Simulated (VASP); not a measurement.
# Cu8O9 (a cell with a defect) in VASP: notebook, part 2 of 2

VASP 6.6.1.

### 4 Single point, PBEsol, collinear spin, zero start

INCAR

```
PREC = Accurate ; ENCUT = 520
EDIFF = 1E-6 ; ISMEAR = -1
SIGMA = 0.02 ; LREAL = Auto
LASPH = True ; NELM = 150
ALGO = Normal ; ISIF = 2
LWAVE = False ; LCHARG = True
ISPIN = 2 ; MAGMOM = 0 0 0 0 0 0 0 0 0 0 0 0 0 0 0 0 0
LORBIT = 11 ; LMAXMIX = 4
GGA = PS ; LELF = True
LVHAR = True ; NBANDS = 89
```

KPOINTS

```
Automatic mesh
0
Gamma
  2 2 2
```

POSCAR

```
Cu8O9
1.0
    4.6837000000     -3.4226000000      0.0000000000
    4.6837000000      3.4226000000      0.0000000000
   -0.8500270000      0.0000000000      5.0578690000
Cu O
8 9
Direct
   -0.0274587673      0.2120083045      0.0034994975
    0.2232969046     -0.0479004308      0.5444585457
    0.0114515125      0.7345567541     -0.0219064590
    0.2081025757      0.4761444153      0.5259922707
    0.4347511721      0.3260326540      0.0236265510
    0.7583946520      0.0341207082      0.5042242098
    0.4853355549      0.8013526180      0.0465413398
    0.7856655771      0.4940159540      0.4602728936
    0.2246061288      0.1605904682      0.2901617262
    0.1379330121      0.3701249130      0.8357274576
    0.3113228176      0.6439938864      0.2388357627
    0.2402809720      0.7463874407      0.7673389722
    0.7282192781      0.2316961670      0.2254704501
    0.7139810679      0.3169729455      0.7347758513
    0.7832847775      0.7503565943      0.2363643661
    0.8007815242      0.7535075220      0.6937704397
    0.4937792648      0.0331353099      0.8242206352
```

Command:

```console
$ cat potpaw_PBE.64/Cu/POTCAR potpaw_PBE.64/O/POTCAR > POTCAR
$ mpirun -np 1 vasp_std > vasp.out
```

Wall time 17 min (1 thread of Intel Xeon Platinum 8259CL at 2.50GHz (Skylake/Cascade Lake), shared host); peak memory 0.44 GiB.

The run converged. Its results:

```yaml
Free_energy: -87.6891 eV
Pressure: 11.0 GPa
Largest_force: 2.884 eV/Å
Band_gap_on_the_k_mesh: zero (filled and empty bands overlap)
Net_moment: -0.01 μB per cell
Valence_electrons_inside_the_program's_atomic_spheres: Cu 10.02, 10.03, 10.09, 9.93, 10.08, 9.97, 10.00 (each value once); O 4.92, 4.98, 5.02, 4.99, 4.91, 4.94, 4.96, 4.90 (each value once)
```

Forces on the atoms (eV/Å):
```
Cu   0.263  0.789  0.193
Cu   2.250  0.700 -1.663
Cu  -0.386 -0.116  2.442
Cu   0.356 -1.224 -1.105
Cu  -0.342  0.051  0.246
Cu  -1.158 -0.535 -0.737
Cu  -0.446  0.756 -0.749
Cu  -0.756  0.608  0.466
O   -0.108  0.414  0.520
O   -0.271 -0.379 -0.171
O   -0.563 -0.201  0.246
O   -0.114 -0.794  0.728
O    0.566 -0.284  0.402
O    0.698 -0.274 -0.342
O    0.747 -0.391  0.113
O   -0.098  0.811 -0.762
O   -0.638  0.069  0.173
```

Stress tensor (GPa, compression positive):
```
11.14 -2.42  0.24
-2.42 13.61 -2.19
 0.24 -2.19  8.20
```

Levels at points of the mesh, in eV from the Fermi level:
Spin up:
```tsv
k point	band 67	band 68	band 69	band 70	band 71	band 72	band 73	band 74	band 75	band 76
(0.00, 0.00, 0.00)	-1.01	-0.85	-0.44	-0.14	0.08	0.19	0.49	0.91	0.93	1.06
(0.50, 0.00, 0.00)	-0.83	-0.78	-0.68	-0.24	-0.17	0.32	0.46	0.68	0.91	1.06
(0.00, 0.50, 0.00)	-0.81	-0.60	-0.47	-0.26	0.00	0.22	0.47	0.71	0.84	0.87
(0.50, 0.50, 0.00)	-0.77	-0.68	-0.49	-0.43	-0.12	0.13	0.53	0.66	0.88	1.06
(0.00, 0.00, 0.50)	-0.83	-0.58	-0.40	-0.13	0.00	0.11	0.45	0.52	0.66	0.99
(0.50, 0.00, 0.50)	-0.88	-0.79	-0.52	-0.28	-0.20	0.05	0.20	0.38	0.68	0.82
(0.00, 0.50, 0.50)	-0.84	-0.80	-0.50	-0.42	-0.17	0.02	0.25	0.40	0.50	0.85
(0.50, 0.50, 0.50)	-0.96	-0.65	-0.55	-0.46	-0.26	-0.20	-0.02	0.31	0.38	0.92
```
Spin down:
```csv
k point,band 68,band 69,band 70,band 71,band 72,band 73,band 74,band 75
"(0.00, 0.00, 0.00)",-0.85,-0.44,-0.14,0.08,0.19,0.49,0.91,0.93
"(0.50, 0.00, 0.00)",-0.78,-0.69,-0.24,-0.18,0.32,0.46,0.68,0.91
"(0.00, 0.50, 0.00)",-0.60,-0.47,-0.26,0.00,0.22,0.47,0.71,0.84
"(0.50, 0.50, 0.00)",-0.68,-0.49,-0.43,-0.12,0.13,0.53,0.66,0.88
"(0.00, 0.00, 0.50)",-0.58,-0.40,-0.13,0.00,0.11,0.45,0.52,0.66
"(0.50, 0.00, 0.50)",-0.79,-0.52,-0.28,-0.21,0.05,0.20,0.38,0.68
"(0.00, 0.50, 0.50)",-0.80,-0.50,-0.42,-0.17,0.02,0.25,0.40,0.50
"(0.50, 0.50, 0.50)",-0.65,-0.55,-0.47,-0.26,-0.20,-0.02,0.31,0.38
```

Caveat: the k points lie up to 0.62 Å⁻¹ apart; the PAW data sets were made with another functional, which shifts forces and pressure a little; semilocal functionals often make such compounds metallic where correlation or magnetic order opens a gap, which also shifts bond lengths. With open d or f shells a metallic result of PBEsol can be an artefact of self-interaction; +U or a hybrid may open a gap.

### 5 Single point, PBEsol, collinear spin, zero start

INCAR

```
PREC = Accurate
ENCUT = 520
EDIFF = 1E-6
ISMEAR = -1
SIGMA = 0.02
LREAL = Auto
LASPH = T
NELM = 150
ALGO = Normal
ISIF = 2
LWAVE = F
LCHARG = F
ISPIN = 2
MAGMOM = 0 0 0 0 0 0 0 0 0 0 0 0 0 0 0 0 0
LORBIT = 11
LMAXMIX = 4
GGA = PS
NBANDS = 89
```

KPOINTS

```
regular mesh
0
Gamma
  2 2 2
```

POSCAR

```
Cu8O9
1.0
    4.6837000000     -3.4226000000      0.0000000000
    4.6837000000      3.4226000000      0.0000000000
   -0.8500270000      0.0000000000      5.0578690000
Cu O
8 9
Direct
   -0.0409181093      0.2583572954      0.0311989101
    0.2482575380     -0.0329906359      0.5219194091
    0.0062780986      0.7098660142      0.0005931352
    0.2254339577      0.4696342732      0.5189141909
    0.4355478103      0.3215701325      0.0278971243
    0.7646589315      0.0269156953      0.4868058070
    0.4600507598      0.8054606821      0.0391469214
    0.7744805737      0.5200541142      0.4698816834
    0.2237514139      0.2003189357      0.2934239697
    0.1519825629      0.3280767603      0.8139198544
    0.2829618816      0.6439447601      0.2486422642
    0.2360105082      0.7447173393      0.7757812628
    0.7263972951      0.2203200439      0.2255693060
    0.7628720910      0.2833828139      0.7084999631
    0.7469429644      0.7623698328      0.2319553947
    0.8156604401      0.7690292241      0.6943438037
    0.5111862953      0.0288044803      0.8589783563
```

Command:

```console
$ cat potpaw_PBE.64/Cu/POTCAR potpaw_PBE.64/O/POTCAR > POTCAR
$ mpirun -np 1 vasp_std > vasp.out
```

It took 18 min on 1 thread of Intel Xeon Platinum 8259CL at 2.50GHz (Skylake/Cascade Lake), shared host; peak memory 0.44 GiB.

The run converged. Its results:

- Free energy: -87.4554 eV
- Pressure: 15.4 GPa
- Largest force: 2.339 eV/Å
- Band gap on the k mesh: zero (filled and empty bands overlap)
- Net moment: 0.00 μB per cell
- Valence electrons inside the program's atomic spheres: Cu 10.09, 9.87, 10.05, 10.03, 10.13, 10.16, 10.14, 10.01; O 4.98, 4.96, 4.95, 4.97, 5.00, 4.92 (each value once)

Forces in eV/Å, atoms in the order of the input:
```
Cu  -0.229 -0.305 -0.765
Cu  -0.126 -0.198  0.907
Cu   0.429  0.485 -0.015
Cu   0.596  0.422  1.356
Cu  -0.196  0.686  0.123
Cu  -1.478 -1.296 -0.447
Cu  -0.910  0.149 -0.005
Cu  -1.836 -0.881 -0.417
O   -0.775 -0.612 -0.210
O    0.870  0.221 -0.443
O    0.503 -0.462  0.249
O    0.388  0.138 -1.144
O    2.135  0.882  0.364
O    0.702  1.809  1.032
O    0.471 -1.179  0.530
O   -0.235  0.841  0.325
O   -0.308 -0.701 -1.441
```

Stress tensor (GPa, compression positive):
```
14.68 -3.14  4.30
-3.14 17.36 -2.56
 4.30 -2.56 14.21
```

Levels at points of the mesh, in eV from the Fermi level:
Spin up:
```csv
k point,band 67,band 68,band 69,band 70,band 71,band 72,band 73,band 74,band 75,band 76
"(0.00, 0.00, 0.00)",-0.90,-0.86,-0.28,-0.04,0.07,0.28,0.75,0.89,0.95,1.38
"(0.50, 0.00, 0.00)",-0.89,-0.79,-0.64,-0.30,-0.01,0.43,0.45,0.79,1.16,1.22
"(0.00, 0.50, 0.00)",-0.88,-0.69,-0.50,-0.24,-0.05,0.25,0.66,0.76,0.99,1.21
"(0.50, 0.50, 0.00)",-0.90,-0.67,-0.54,-0.37,-0.21,0.14,0.66,0.77,0.83,1.35
"(0.00, 0.00, 0.50)",-0.92,-0.51,-0.30,-0.15,-0.05,0.10,0.51,0.57,0.87,1.07
"(0.50, 0.00, 0.50)",-0.98,-0.64,-0.42,-0.34,-0.18,0.12,0.17,0.53,0.87,0.98
"(0.00, 0.50, 0.50)",-0.89,-0.84,-0.44,-0.35,-0.08,-0.02,0.23,0.46,0.54,0.98
"(0.50, 0.50, 0.50)",-1.02,-0.85,-0.60,-0.43,-0.38,-0.05,0.09,0.26,0.47,0.97
```
Spin down:
```tsv
k point	band 67	band 68	band 69	band 70	band 71	band 72	band 73	band 74	band 75	band 76
(0.00, 0.00, 0.00)	-0.90	-0.86	-0.28	-0.04	0.07	0.28	0.75	0.89	0.95	1.38
(0.50, 0.00, 0.00)	-0.89	-0.79	-0.63	-0.30	-0.01	0.43	0.46	0.79	1.16	1.22
(0.00, 0.50, 0.00)	-0.88	-0.69	-0.50	-0.24	-0.05	0.25	0.66	0.76	0.99	1.21
(0.50, 0.50, 0.00)	-0.90	-0.67	-0.54	-0.37	-0.21	0.14	0.66	0.77	0.83	1.35
(0.00, 0.00, 0.50)	-0.92	-0.51	-0.30	-0.15	-0.05	0.10	0.51	0.57	0.87	1.07
(0.50, 0.00, 0.50)	-0.98	-0.64	-0.42	-0.33	-0.18	0.12	0.17	0.53	0.87	0.98
(0.00, 0.50, 0.50)	-0.89	-0.84	-0.44	-0.35	-0.08	-0.02	0.23	0.46	0.54	0.98
(0.50, 0.50, 0.50)	-1.02	-0.85	-0.60	-0.43	-0.38	-0.05	0.09	0.26	0.48	0.97
```

Caveat: the k points lie up to 0.62 Å⁻¹ apart; the PAW data sets were made with another functional, which shifts forces and pressure a little; semilocal functionals often make such compounds metallic where correlation or magnetic order opens a gap, which also shifts bond lengths. With open d or f shells a metallic result of PBEsol can be an artefact of self-interaction; +U or a hybrid may open a gap.

### 6 Overview

| cell | gap on the mesh (eV) | pressure (GPa) | moment (μB) | largest force (eV/Å) |
| --- | --- | --- | --- | --- |
| as given, atomic positions A | none | 14.1 | 0.00 | 2.94 |
| as given, atomic positions B | none | 12.5 | 0.00 | 1.67 |
| as given, atomic positions C | none | 11.0 | 0.01 | 2.88 |
| as given, atomic positions D | none | 15.4 | 0.00 | 2.34 |

Alike in all rows: task single point; level PBEsol; potentials or basis VASP PAW PBE potentials, release 64 (Cu, O); spin collinear, zero start; k mesh 2 × 2 × 2; cutoff (eV) 520; smearing fermi-dirac 0.02 eV.

Caveats: all runs use coarse meshes; the PAW data sets were made with another functional, which shifts forces and pressure a little; semilocal functionals often make such compounds metallic where correlation or magnetic order opens a gap, which also shifts bond lengths.

Absolute energies hang on the potentials; compare differences alone.
